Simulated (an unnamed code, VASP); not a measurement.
# IrSe in VASP and in the unnamed code

File INCAR:

```
SYSTEM = IrSe
PREC = Accurate
ENCUT = 520
EDIFF = 1E-7
ISMEAR = 0
SIGMA = 0.05
LREAL = .FALSE.
LASPH = .TRUE.
NELM = 100
ALGO = Normal
ISIF = 2
LWAVE = .FALSE.
LCHARG = .FALSE.
GGA = PE
NBANDS = 14
```

Contents of KPOINTS:

```
Automatic mesh
0
G
  10 10 10
  0 0 0
```

File POSCAR:

```
IrSe
1.0
    0.0139103249      2.7820649878      2.7820649878
    2.7959753127      0.0000000000      2.7959753127
    2.7820649878      2.7820649878      0.0139103249
Ir Se
1 1
Direct
    0.0000000000      0.0000000000      0.0000000000
    0.2500000000      0.2500000000      0.2500000000
```

Input for the unnamed code:

```yaml
crystal:
  lattice:
    - [0.0139103249, 2.7820649878, 2.7820649878]
    - [2.7959753127, 0.0, 2.7959753127]
    - [2.7820649878, 2.7820649878, 0.0139103249]
  atoms:
    - { symbol: Ir, position: [0.0, 0.0, 0.0] }
    - { symbol: Se, position: [0.25, 0.25, 0.25] }
basis:
  ecutwfc: 420
  ecutrho_ratio: 4
kpoints:
  mp_grid: { grid: [10, 10, 10] }
hamiltonian:
  xc: pbe
scf:
  occupations: { method: gaussian, width: 0.05 }
output:
  forces: true
  stress: true
  eigenvalues: true
```

Change from the starting cell: strain e5 = +0.01, atoms carried along.

Alike in both runs: task single point; functional PBE; k mesh 10 × 10 × 10; occupations gaussian, width 0.05 eV; no spin polarisation.

|  | VASP | unnamed code |
| --- | --- | --- |
| version | VASP 6.6.1 | unnamed code |
| potentials or method | VASP PAW PBE potentials, release 64 (Ir, Se), cutoff 520 eV | scalar-relativistic, plane waves, PAW |
| valence electrons in the cell | 15 | 33 |

VASP gave:

* gap on the k mesh at the Fermi level (eV): none
* pressure (GPa): 0.4
* traceless stress, the component that is largest in VASP (GPa): -0.65
* rms of the force components (eV/Å): 0.074

Q: Estimate the unnamed code's values.

A: gap on the k mesh at the Fermi level (eV): none; pressure (GPa): 0.0; traceless stress, the component that is largest in VASP (GPa): -0.63; rms of the force components (eV/Å): 0.071.

Atom by atom the forces differ by 0.003 eV/Å (rms over components). A gap of «none» marks a metal or a gap that the smearing closes. VASP's potentials hold 15 valence electrons a cell and the unnamed code's 33, so a difference there can come from the potentials and not from the codes.

Neither program's run includes spin-orbit coupling.

Cost of the runs:

- unnamed code: 5.8 s of wall time on 2 threads of an Arm Neoverse V2, started by `dft run input.yaml --threads 2 --pin off --max-ram 2662MiB --backend cpu --events-out ev --progress --plain --runs-dir out`.

Each time is that of a single run on a host shared with other jobs, which can slow it. A time includes anything else that the run computed. The unnamed code was a development build.
